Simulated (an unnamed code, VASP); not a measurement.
## Si3C: VASP beside the unnamed code

The input INCAR:

```
ALGO = Normal
EDIFF = 1E-6
ENCUT = 600
GGA = PE
GGA_COMPAT = False
ISIF = 2
ISMEAR = 0
LASPH = True
LCHARG = False
LREAL = False
LWAVE = False
NBANDS = 16
NELM = 120
PREC = Accurate
SIGMA = 0.1
```

File KPOINTS:

```
k-points
0
Gamma
  14 14 8
```

File POSCAR:

```
Si3C
1.0
    0.0000701388     -2.3859204536     -2.3854637068
   -2.3859204536      0.0000701388     -2.3854637068
    2.6423048770      2.6423048770     -5.0273417751
C Si
1 3
Direct
    0.5007737598      0.5007737598      0.4976668898
    0.0046876163      0.0046876163     -0.0140502459
    0.6081130030      0.6081130030      0.1756579051
    0.1364256208      0.1364256208      0.5907254509
```

Input for the unnamed code:

```yaml
crystal:
  lattice:
    - [7.01388e-05, -2.3859204536, -2.3854637068]
    - [-2.3859204536, 7.01388e-05, -2.3854637068]
    - [2.642304877, 2.642304877, -5.0273417751]
  atoms:
    - { symbol: C, position: [0.5007737598, 0.5007737598, 0.4976668898] }
    - { symbol: Si, position: [0.0046876163, 0.0046876163, -0.0140502459] }
    - { symbol: Si, position: [0.608113003, 0.608113003, 0.1756579051] }
    - { symbol: Si, position: [0.1364256208, 0.1364256208, 0.5907254509] }
basis:
  ecutwfc: 420
kpoints:
  mp_grid: { grid: [14, 14, 8] }
  band_path:
    path:
      - [[0.0, 0.0, 0.0], [0.34227524, -0.34227524, 0.0]]
      - [[-0.34227524, -0.65772476, 0.0], [-0.5, -0.5, 0.0], [0.0, 0.0, 0.0], [-0.5, -0.5, -0.5], [-0.31552046, -0.68447954, -0.5]]
      - [[0.31552046, -0.31552046, -0.5], [0.0, 0.0, -0.5], [0.0, 0.0, 0.0]]
      - [[0.0, -0.5, -0.5], [0.0, 0.0, 0.0], [0.0, -0.5, 0.0]]
    npoints: 10
hamiltonian:
  xc: pbe
  pseudopotentials: { kind: paw, paw: { folder: soft_1 } }
scf:
  occupations: { method: gaussian, width: 0.1 }
  n_extra_bands: 8
output:
  forces: true
  stress: true
  eigenvalues: true
  dos: { projected: false, de: 0.02, nscf_kmesh: { grid: [21, 21, 12] } }
  write_density: true
  write_potential: true
  elf: true
  volumetric_format: npy
```

Alike in both runs: task single point; functional PBE; k mesh 14 × 14 × 8; occupations gaussian, width 0.1 eV; no spin polarisation.

|  | VASP | unnamed code |
| --- | --- | --- |
| version | VASP 6.6.1 | unnamed code |
| potentials or method | VASP PAW PBE potentials, release 64 (C, Si) | scalar-relativistic, plane waves, PAW |
| plane-wave cutoff (eV) | 600 | 420 |
| valence electrons in the cell | 16 | 16 |

|  | VASP | unnamed code | unnamed code less VASP |
| --- | --- | --- | --- |
| gap on the k mesh at the Fermi level (eV) | none | none | - |
| pressure (GPa) | -0.1 | 0.0 | +0.10 |
| traceless stress, the component that is largest in VASP (GPa) | -0.08 | -0.06 | +0.020 |
| rms of the force components (eV/Å) | 0.009 | 0.004 | -0.0048 |

Atom by atom the forces differ by 0.006 eV/Å (rms over components). A gap of «none» marks a metal or a gap that the smearing closes. With one functional, cell and mesh, what is left measures potentials, basis and numerics.

Run times:

|  | VASP | unnamed code |
| --- | --- | --- |
| wall time | not given | 65 s |
| run on | 1 core | 2 threads |
| processor | Intel Xeon 8259CL | Intel Xeon Platinum 8259CL (Skylake/Cascade Lake) |
| launch command | `mpirun -np 1 vasp_std > vasp.out` | `dft run input.yaml --threads 2 --pin off --max-ram 5120MiB --backend cpu --events-out ev --progress --plain --runs-dir out` |

Each time is that of a single run on a host shared with other jobs, which can slow it. A run may also have computed things that aren't shown. The unnamed code was a development build.
